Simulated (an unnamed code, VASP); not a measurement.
# Two plane-wave programs on MoRu2

```xyz
6
Lattice="2.7560 0.0000 0.0000 -1.3780 2.3867 0.0000 0.0000 0.0000 13.1831" Properties=species:S:1:pos:R:3 pbc="T T T"
Mo    1.3780    0.7956    3.2958
Mo    0.0000    1.5912    9.8873
Ru    1.3780    0.7956   12.0924
Ru    1.3780    0.7956    7.6823
Ru    0.0000    1.5912    1.0907
Ru    0.0000    1.5912    5.5008
```

Alike in both runs: functional PBE; k mesh 6 × 6 × 2; occupations gaussian, width 0.1 eV; no spin polarisation.

The unnamed code relaxed the structure, and its values are those at the end. VASP's run is a single point on that final structure, the one shown.

|  | VASP | unnamed code |
| --- | --- | --- |
| version | VASP 6.6.1 | unnamed code |
| potentials or method | VASP PAW PBE potentials, release 64 (Mo_sv, Ru_pv) | scalar-relativistic, plane waves, PAW |
| plane-wave cutoff (eV) | 520 | 420 |
| valence electrons in the cell | 84 | 92 |

The unnamed code gave:

```
gap on the k mesh at the Fermi level (eV) : none
pressure (GPa)                            : 0.0
rms of the force components (eV/Å)        : 0.005
```

What did VASP give for the same quantities?

gap on the k mesh at the Fermi level (eV): none; pressure (GPa): 0.2; rms of the force components (eV/Å): 0.012.

A gap of «none» marks a metal or a gap that the smearing closes. VASP's potentials hold 84 valence electrons a cell and the unnamed code's 92, so a difference there can come from the potentials and not from the codes.

The k mesh is coarse, so the values compare programs but aren't converged.

How long it took:

|  | unnamed code | VASP |
| --- | --- | --- |
| wall time | 13 s | not given |
| run on | 1 thread | 1 core |
| processor | AMD EPYC 7R13 (Zen 3) | Intel Xeon 6975P-C (Granite Rapids) |
| launch command | `dft run input.yaml --threads 1 --pin off --max-ram 2560MiB --backend cpu --events-out ev --progress --plain --runs-dir out` | `mpirun -np 1 vasp_std > vasp.out` |

Each run was timed once on a host shared with other jobs, which can slow it. The unnamed code's time covers its whole relaxation, of 5 steps. The unnamed code was a development build.
